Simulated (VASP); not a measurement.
# BeCdO2 (P4/mmm) in VASP: further runs, part 3 of 3

VASP 6.6.1. Earlier steps stand in the parts before.

## 4. Relaxation of cell and atoms, PBE

This run uses another cell than the first one, of 10.95 Å³/atom.

Contents of INCAR:

```
ALGO     = Normal         # electronic algorithm
EDIFF    = 1E-7           # SCF threshold, eV
EDIFFG   = -0.08          # ionic threshold
ENCUT    = 600            # plane-wave cutoff, eV
GGA      = PE             # functional
GGA_COMPAT= False        
IBRION   = 2              # ionic algorithm
ISIF     = 3              # what is computed and relaxed
ISMEAR   = 0              # smearing method
LASPH    = True           # aspherical terms in the spheres
LCHARG   = False          # write CHGCAR
LREAL    = False          # projectors in reciprocal space
LWAVE    = False          # write WAVECAR
NELM     = 120            # most SCF steps
NELMIN   = 4            
NSW      = 36             # ionic steps
PREC     = Accurate       # precision mode
SIGMA    = 0.15           # smearing width, eV
```

Contents of KPOINTS:

```
k-points
0
Gamma
  4 4 5
```

Contents of POSCAR:

```
BeCdO2
1.0
    3.7595245000      0.0000000000      0.0000000000
    0.0000000000      3.7595245000      0.0000000000
    0.0000000000      0.0000000000      3.0977246100
Be Cd O
1 1 2
Direct
    0.5000000000      0.5000000000      0.5000000000
    0.0000000000      0.0000000000      0.0000000000
    0.0000000000      0.5000000000      0.0000000000
    0.5000000000      0.0000000000      0.0000000000
```

Potentials or basis: VASP PAW PBE potentials, release 64 (Be, Cd, O).

On the command line:

```bash
> cat potpaw_PBE.64/Be/POTCAR potpaw_PBE.64/Cd/POTCAR potpaw_PBE.64/O/POTCAR > POTCAR
> mpirun -np 1 vasp_std > vasp.out
```

OUTCAR:

```text
EDIFF = 1E-7
   EDIFFG = -0.08
   ENCUT = 600
   GGA = PE
   IBRION = 2
   ISIF = 3
   ISMEAR = 0
   LASPH = True
   LREAL = False
   NELM = 120
   NELMIN = 4
   NSW = 36
   PREC = Accurate

 ion  position               nearest neighbor table
   1  0.500  0.500  0.500-   2 3.08   2 3.08   2 3.08   2 3.08   2 3.08   2 3.08   2 3.08   2 3.08

   2  0.000  0.000  0.000-   3 1.88   4 1.88   3 1.88   4 1.88   1 3.08   1 3.08   1 3.08   1 3.08
                             1 3.08   1 3.08   1 3.08   1 3.08
   3  0.000  0.500  0.000-   2 1.88   2 1.88
   4  0.500  0.000  0.000-   2 1.88   2 1.88

  LATTYP: Found a simple tetragonal cell.
 ALAT       =     3.7595245000
 C/A-ratio  =     0.8239671294

  Lattice vectors:

 A1 = (   3.7595245000,   0.0000000000,   0.0000000000)
 A2 = (   0.0000000000,   3.7595245000,   0.0000000000)
 A3 = (   0.0000000000,   0.0000000000,   3.0977246100)

Analysis of symmetry for initial positions (statically):
=====================================================================
 Subroutine PRICEL returns:
 Original cell was already a primitive cell.

 Routine SETGRP: Setting up the symmetry group for a
 simple tetragonal supercell.

 Subroutine GETGRP returns: Found 16 space group operations
 (whereof 16 operations were pure point group operations)
 out of a pool of 16 trial point group operations.

The static configuration has the point symmetry D_4h.

Analysis of symmetry for dynamics (positions and initial velocities):
=====================================================================
 Subroutine PRICEL returns:
[... 198 lines left out ...]
 cond. band min:       0.6227023311   @ k =   0.2500   0.2500   0.0000
 fundamental gap:      0.2526596038
 Fermi energy:         0.3884524324

 k-point     1 :       0.0000    0.0000    0.0000
  band No.  band energies     occupation
      1     -16.0928      2.00000
      2     -15.7570      2.00000
      3      -8.1054      2.00000
      4      -6.9934      2.00000
      5      -6.9506      2.00000
      6      -6.9506      2.00000
[... 418 lines left out ...]
  FREE ENERGIE OF THE ION-ELECTRON SYSTEM (eV)
  ---------------------------------------------------
  free  energy   TOTEN  =       -14.9882946812 eV

  energy  without entropy=      -14.9840461841  energy(sigma->0) =      -14.98617043

[... ionic steps 4 to 7 ...]

--------------------------------------- Ionic step        8  -------------------------------------------

 number of electron      26.0000025 magnetization

------------------------ aborting loop because EDIFF is reached ----------------------------------------
[... 71 lines left out ...]
--------------------------------------- Ionic step       10  -------------------------------------------

 number of electron      26.0000020 magnetization

 Free energy of the ion-electron system (eV)
  ---------------------------------------------------
  ext. energy  EPLUGINS =         0.00000000
  ---------------------------------------------------
  free energy    TOTEN  =       -15.10876490 eV

  energy without entropy =      -15.10448783  energy(sigma->0) =      -15.10662636

 E-fermi :   3.1611     XC(G=0): -10.5757

 val. band max:        2.7623632436   @ k =   0.0000   0.0000   0.2000
 cond. band min:       3.1614666431   @ k =   0.2500   0.0000   0.0000
 fundamental gap:      0.3991033995
 Fermi energy:         3.1611323398

 k-point     1 :       0.0000    0.0000    0.0000
  band No.  band energies     occupation
      1     -15.5194      2.00000
      2     -14.7375      2.00000
      3      -5.9950      2.00000
      4      -4.7388      2.00000
      5      -4.5667      2.00000
      6      -4.5667      2.00000
[... 380 lines left out ...]
  FREE ENERGIE OF THE ION-ELECTRON SYSTEM (eV)
  ---------------------------------------------------
  free  energy   TOTEN  =       -15.1087648997 eV

  energy  without entropy=      -15.1044878296  energy(sigma->0) =      -15.10662636

 reached required accuracy - stopping structural energy minimisation
```

CONTCAR:

```text
BeCdO2
   1.00000000000000
     4.1773329449429735    0.0000000000000000    0.0000000000000000
    -0.0000000000000000    4.1773329449429735    0.0000000000000000
    -0.0000000000000000   -0.0000000000000000    2.8438982417190082
  Be              Cd              O
     1     1     2
Direct
     0.5000000000000000    0.5000000000000000    0.5000000000000000
     0.0000000000000000    0.0000000000000000    0.0000000000000000
     0.0000000000000000    0.5000000000000000    0.0000000000000000
     0.5000000000000000    0.0000000000000000    0.0000000000000000

  0.00000000E+00  0.00000000E+00  0.00000000E+00
  0.00000000E+00  0.00000000E+00  0.00000000E+00
  0.00000000E+00  0.00000000E+00  0.00000000E+00
  0.00000000E+00  0.00000000E+00  0.00000000E+00
```

Wall time 95 s (1 thread of Intel Xeon 8481C, shared host); peak memory 0.18 GiB.

Results:

```yaml
Free_energy: -15.1088 eV
Relaxed_volume: 12.41 Å³/atom
Relaxed_cell: a = 4.177 Å, b = 4.177 Å, c = 2.844 Å, α = 90.00°, β = 90.00°, γ = 90.00°
Space_group_after_relaxing_to_0.1_Å: P4/mmm (No. 123)
Energy_gained_by_relaxing: 608.4 meV/atom
Ionic_steps: 10
Pressure_after_relaxing: 0.0 GPa
Band_gap_on_the_k_mesh: zero (bands 13 and 14 overlap by 1.56 eV)
```

Step by step:
```tsv
step	energy change (eV)	largest force (eV/Å)	pressure (GPa)	volume (Å³)
1	0.0000	0.0000	50.31	43.78
2	-0.3193	0.0000	-21.93	67.49
3	-2.3130	0.0000	-5.90	54.10
4	-2.3204	0.0000	-4.53	53.60
5	-2.3210	0.0000	-3.88	53.37
6	-2.4101	0.0000	-2.44	51.40
7	-2.4315	0.0000	-1.22	50.16
8	-2.4319	0.0000	-0.99	49.95
9	-2.4322	0.0000	0.97	49.33
10	-2.4334	0.0000	0.03	49.63
```

Final structure:
```
CELL_PARAMETERS angstrom
4.17733 0.00000 0.00000
0.00000 4.17733 0.00000
0.00000 0.00000 2.84390
ATOMIC_POSITIONS crystal
Be 0.50000 0.50000 0.50000
Cd 0.00000 0.00000 0.00000
O 0.00000 0.50000 0.00000
O 0.50000 0.00000 0.00000
```

Levels at points of the mesh, in eV from the Fermi level:
| k point | band 9 | band 10 | band 11 | band 12 | band 13 | band 14 | band 15 | band 16 | band 17 |
| --- | --- | --- | --- | --- | --- | --- | --- | --- | --- |
| (0.00, 0.00, 0.00) | -5.37 | -2.81 | -2.81 | -1.87 | -1.83 | -1.16 | 1.12 | 5.79 | 5.79 |
| (0.50, 0.00, 0.00) | -4.41 | -3.95 | -3.26 | -1.44 | -1.14 | 1.60 | 2.94 | 5.42 | 5.79 |
| (0.50, 0.50, 0.00) | -5.09 | -1.91 | -1.07 | -1.07 | 0.29 | 2.34 | 2.34 | 3.24 | 5.43 |

Caveat: the k points lie up to 0.44 Å⁻¹ apart in the final cell, too coarse for converged energies and pressures of a metal.

## 5. Overview

| cell | k mesh | gap on the mesh (eV) | pressure (GPa) | relaxed volume (Å³/atom) |
| --- | --- | --- | --- | --- |
| relaxed from a = 3.176, b = 3.176, c = 5.306 Å, 4 atoms, atomic positions A | 4 × 4 × 3 | none | 0.1 | 14.33 |
| relaxed from a = 2.863, b = 2.863, c = 6.113 Å, 4 atoms, atomic positions B | 5 × 5 × 3 | none | -0.2 | 9.88 |
| relaxed from a = 3.760, b = 3.760, c = 3.098 Å, 4 atoms, atomic positions C | 4 × 4 × 5 | none | 0.0 | 12.41 |

Alike in all rows: task relaxation of cell and atoms; level PBE; potentials or basis VASP PAW PBE potentials, release 64 (Be, Cd, O); no spin polarisation; cutoff (eV) 600; smearing gaussian 0.15 eV.

Caveats: all runs use coarse meshes; the volume moved by over 15 % at a fixed basis, so the end points are rough (at least some runs); semilocal functionals underestimate gaps, and a narrow one can read as zero (at least some runs); the relaxation stopped at a loose force limit of 0.08 eV/Å, so its end isn't a converged minimum (at least some runs).

Absolute energies hang on the potentials; compare differences alone.

The gap in the log of VASP goes by the Fermi energy; the results here count the filled bands.